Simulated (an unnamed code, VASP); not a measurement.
ScPt: VASP beside the unnamed code

INCAR

```
SYSTEM = ScPt
PREC = Accurate
ENCUT = 520
EDIFF = 1E-8
ISMEAR = -1
SIGMA = 0.05
LREAL = .False.
LASPH = .True.
NELM = 80
ALGO = Normal
ISIF = 2
LWAVE = .False.
LCHARG = .False.
LEFG = .True.
NBANDS = 18
```

File KPOINTS:

```
regular mesh
0
Gamma
  10 10 10
  0 0 0
```

The input POSCAR:

```
ScPt
1.0
    3.2373000000      0.0000000000      0.0000000000
    0.0000000000      3.2373000000      0.0000000000
    0.0000000000      0.0000000000      3.2700000000
Sc Pt
1 1
Direct
    0.5000000000      0.5000000000      0.5000000000
    0.0000000000      0.0000000000      0.0000000000
```

Input for the unnamed code:

```yaml
crystal:
  lattice:
    - [3.2373, 0.0, 0.0]
    - [0.0, 3.2373, 0.0]
    - [0.0, 0.0, 3.27]
  atoms:
    - { symbol: Sc, position: [0.5, 0.5, 0.5] }
    - { symbol: Pt, position: [0.0, 0.0, 0.0] }
kpoints:
  mp_grid: { grid: [10, 10, 10] }
scf:
  occupations: { method: fermi_dirac, width: 0.05 }
hamiltonian:
  xc: lda
  pseudopotentials: { kind: all_electron, datasets: crystal }
output:
  forces: true
  stress: true
  eigenvalues: true
  efg: { contact_densities: true }
```

Change from the starting cell: equal xx and yy strain of -1 %, crystal datasets.

Alike in both runs: task electric field gradients; functional LDA; k mesh 10 × 10 × 10; occupations fermi-dirac, width 0.05 eV; no spin polarisation.

|  | VASP | unnamed code |
| --- | --- | --- |
| version | VASP 6.6.1 | unnamed code |
| potentials or method | VASP PAW LDA potentials, release 64 (Sc_sv, Pt), cutoff 520 eV | all-electron PAW with datasets made for the crystal, scalar-relativistic |

|  | VASP | unnamed code | unnamed code less VASP |
| --- | --- | --- | --- |
| pressure (GPa) | -1.9 | -2.5 | -0.63 |
| size of Vzz on the site where it differs most (V/Å²) | 2.4 | 4.5 | +2.10 |

LDA's correlation is that of Perdew and Zunger in VASP and of Perdew and Wang (1992) in the unnamed code. The unnamed code ran all-electron here, and VASP with PAW potentials.

Neither program's run includes spin-orbit coupling.

Time and hardware:

- unnamed code: 11 s of wall time on 1 thread of an Intel Xeon 6975P-C (Granite Rapids), started by `dft run input.yaml --threads 1 --pin off --max-ram 3072MiB --backend cpu --events-out ev --progress --plain --runs-dir out`.

Each run was timed once on a host shared with other jobs, which can slow it. A run may also have computed things that aren't shown. The unnamed code was a development build. These times show the scale of the cost.
